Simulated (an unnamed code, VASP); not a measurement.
# GaSb3: VASP beside the unnamed code

INCAR

```
PREC = Accurate
ENCUT = 520
EDIFF = 1E-7
ISMEAR = 0
SIGMA = 0.15
LREAL = False
LASPH = True
NELM = 80
ALGO = Normal
ISIF = 2
LWAVE = False
LCHARG = False
GGA = CA
NBANDS = 22
```

File KPOINTS:

```
regular mesh
0
Gamma
  10 10 10
```

Contents of POSCAR:

```
GaSb3
1.0
   -0.1448800451      3.6220011279      3.8874938106
    3.4771210828      0.0000000000      3.7426137655
    3.6220011279      3.6220011279     -0.1448800451
Ga Sb
1 3
Direct
    0.0000000000      0.0000000000      0.0000000000
    0.2500000000      0.2500000000      0.2500000000
    0.7500000000      0.7500000000      0.7500000000
    0.5000000000      0.5000000000      0.5000000000
```

Input for the unnamed code:

```yaml
crystal:
  lattice:
    - [-0.1448800451, 3.6220011279, 3.8874938106]
    - [3.4771210828, 0.0, 3.7426137655]
    - [3.6220011279, 3.6220011279, -0.1448800451]
  atoms:
    - { symbol: Ga, position: [0.0, 0.0, 0.0] }
    - { symbol: Sb, position: [0.25, 0.25, 0.25] }
    - { symbol: Sb, position: [0.75, 0.75, 0.75] }
    - { symbol: Sb, position: [0.5, 0.5, 0.5] }
basis:
  ecutwfc: 420
kpoints:
  mp_grid: { grid: [10, 10, 10] }
hamiltonian:
  xc: lda
  pseudopotentials: { kind: paw, paw: { folder: soft_1 } }
scf:
  occupations: { method: gaussian, width: 0.15 }
output:
  forces: true
  stress: true
  eigenvalues: true
```

Change from the starting cell: engineering shear strain xz -0.0800, normal strain along z +0.0733.

Alike in both runs: task single point; functional LDA; k mesh 10 × 10 × 10; occupations gaussian, width 0.15 eV; no spin polarisation.

```csv
,VASP,unnamed code
version,VASP 6.6.1,unnamed code
potentials or method,"VASP PAW LDA potentials, release 64 (Ga_d, Sb)","scalar-relativistic, plane waves, PAW"
plane-wave cutoff (eV),520,420
valence electrons in the cell,28,58
```

The unnamed code gave:

```
gap on the k mesh at the Fermi level (eV)                     : none
pressure (GPa)                                                : -3.2
traceless stress, the component that is largest in VASP (GPa) : 1.03
rms of the force components (eV/Å)                            : 0.061
```

Problem. Which values does VASP return?

Solution. gap on the k mesh at the Fermi level (eV): none; pressure (GPa): -3.1; traceless stress, the component that is largest in VASP (GPa): 1.07; rms of the force components (eV/Å): 0.062.

The unnamed code warns that its potentials were made for another functional, while VASP's fit it. LDA's correlation is that of Perdew and Zunger in VASP and of Perdew and Wang (1992) in the unnamed code. Atom by atom the forces differ by 0.001 eV/Å (rms over components). A gap of «none» marks a metal or a gap that the smearing closes. VASP's potentials hold 28 valence electrons a cell and the unnamed code's 58, so a difference there can come from the potentials and not from the codes.

Spin-orbit coupling is off throughout.

Cost of the runs:

|  | VASP | unnamed code |
| --- | --- | --- |
| wall time | not given | 54 s |
| run on | 1 core | 2 threads |
| processor | Intel Xeon 6975P-C (Granite Rapids) | Arm Neoverse N1 |
| launch command | `mpirun -np 1 vasp_std > vasp.out` | `dft run input.yaml --threads 2 --pin off --max-ram 4096MiB --backend cpu --events-out ev --progress --plain --runs-dir out` |

Each time is that of a single run on a shared host, so it is rough. A run may also have computed things that aren't shown. The unnamed code was a development build.
